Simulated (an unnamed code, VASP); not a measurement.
One calculation of ZnO, two programs

The input INCAR:

```
PREC = Accurate
ENCUT = 520
EDIFF = 1E-7
ISMEAR = 0
SIGMA = 0.02
LREAL = F
LASPH = T
NELM = 120
ALGO = Normal
ISIF = 2
LWAVE = F
LCHARG = F
GGA = PS
IBRION = 2
NSW = 60
EDIFFG = -0.002
GGA_COMPAT = F
NELMIN = 4
```

KPOINTS

```
regular mesh
0
Gamma
  9 9 4
```

The input POSCAR:

```
ZnO
1.0
    3.1824460311      0.0000000000      0.0000000000
   -1.5912230156      2.7560791091      0.0000000000
    0.0000000000      0.0000000000      5.3123439665
Zn O
2 2
Direct
    0.3333333333      0.6666666667      0.0047238885
    0.6666666667      0.3333333333      0.5047238885
    0.3333333333      0.6666666667      0.3772761115
    0.6666666667      0.3333333333      0.8772761115
```

Input for the unnamed code:

```yaml
crystal:
  lattice:
    - [3.1824460311, 0.0, 0.0]
    - [-1.5912230156, 2.7560791091, 0.0]
    - [0.0, 0.0, 5.3123439665]
  atoms:
    - { symbol: Zn, position: [0.3333333333, 0.6666666667, 0.0047238885] }
    - { symbol: Zn, position: [0.6666666667, 0.3333333333, 0.5047238885] }
    - { symbol: O, position: [0.3333333333, 0.6666666667, 0.3772761115] }
    - { symbol: O, position: [0.6666666667, 0.3333333333, 0.8772761115] }
basis:
  ecutwfc: 420
kpoints:
  mp_grid: { grid: [9, 9, 4] }
hamiltonian:
  xc: pbesol
  pseudopotentials: { kind: paw, paw: { folder: soft_1 } }
scf:
  occupations: { method: gaussian, width: 0.02 }
output:
  forces: true
  stress: true
  eigenvalues: true
relax:
  adjacent_minimum: "off"
  f_tol: 0.002
  max_steps: 40
```

Change from the starting cell: strained cell.

Alike in both runs: task relaxation of the atoms; functional PBEsol; k mesh 9 × 9 × 4; occupations gaussian, width 0.02 eV; no spin polarisation.

|  | VASP | unnamed code |
| --- | --- | --- |
| version | VASP 6.6.1 | unnamed code |
| potentials or method | VASP PAW PBE potentials, release 64 (Zn, O) | scalar-relativistic, plane waves, PAW |
| plane-wave cutoff (eV) | 520 | 420 |
| valence electrons in the cell | 36 | 36 |

VASP gave:

| Quantity | Value |
| --- | --- |
| gap on the k mesh at the Fermi level, each at its own relaxed structure (eV) | 0.66 |

Q: Which values does the unnamed code return?

A: gap on the k mesh at the Fermi level, each at its own relaxed structure (eV): 0.67.

VASP's potentials were made for PBE, not for PBEsol, and the unnamed code warns of the same on its side. The unnamed code's warnings: stress scf threshold loose.

Cost of the runs:

|  | unnamed code | VASP |
| --- | --- | --- |
| wall time | 1.7 s | not given |
| run on | 8 threads | 1 core |
| processor | Intel Xeon Platinum 8488C (Sapphire Rapids) | virtual AMD Turin |
| launch command | `dft run input.yaml --threads 8 --pin off --max-ram 22528MiB --backend cpu --events-out ev --progress --plain --runs-dir out` | `mpirun -np 1 vasp_std > vasp.out` |

Each time is that of a single run on a host shared with other jobs, which can slow it. The unnamed code's time covers its whole relaxation, of 4 steps. The unnamed code was a development build. These times show the scale of the cost.
